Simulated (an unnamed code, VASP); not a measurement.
**ZrNbGe2: VASP beside the unnamed code**

```
CELL_PARAMETERS angstrom
1.87747 1.08396 6.31813
-1.87747 1.08396 6.31813
0.00000 -2.16792 6.31813
ATOMIC_POSITIONS crystal
Zr 0.00000 0.00000 0.00000
Nb 0.50000 0.50000 0.50000
Ge 0.24647 0.24647 0.24647
Ge 0.75353 0.75353 0.75353
```

Change from the starting cell: species swapped into the RbCeTe2 type (R-3m, No. 166).

Alike in both runs: functional PBE; k mesh 6 × 6 × 6; occupations gaussian, width 0.1 eV; no spin polarisation.

The unnamed code relaxed the structure, and its values are those at the end. VASP's run is a single point on that final structure, the one shown.

|  | VASP | unnamed code |
| --- | --- | --- |
| version | VASP 6.6.1 | unnamed code |
| potentials or method | VASP PAW PBE potentials, release 64 (Zr_sv, Nb_sv, Ge_d) | scalar-relativistic, plane waves, PAW |
| plane-wave cutoff (eV) | 520 | 420 |
| valence electrons in the cell | 53 | 53 |

|  | VASP | unnamed code | unnamed code less VASP |
| --- | --- | --- | --- |
| gap on the k mesh at the Fermi level (eV) | none | none | - |
| pressure (GPa) | 0.1 | 0.1 | -0.02 |
| rms of the force components (eV/Å) | 0.012 | 0.007 | -0.0050 |

A gap of «none» marks a metal or a gap that the smearing closes.

Cost of the runs:

|  | VASP | unnamed code |
| --- | --- | --- |
| wall time | not given | 59 s |
| run on | 1 core | 1 thread |
| processor | Intel Xeon 6975P-C (Granite Rapids) | Intel Xeon at 2.5 GHz (Skylake/Cascade Lake) |
| launch command | `mpirun -np 1 vasp_std > vasp.out` | `dft run input.yaml --threads 1 --pin off --max-ram 2560MiB --backend cpu --events-out ev --progress --plain --runs-dir out` |

Each run was timed once on a host shared with other jobs, which can slow it. The unnamed code's time covers its whole relaxation, of 6 steps. The unnamed code was a development build. These times show the scale of the cost.
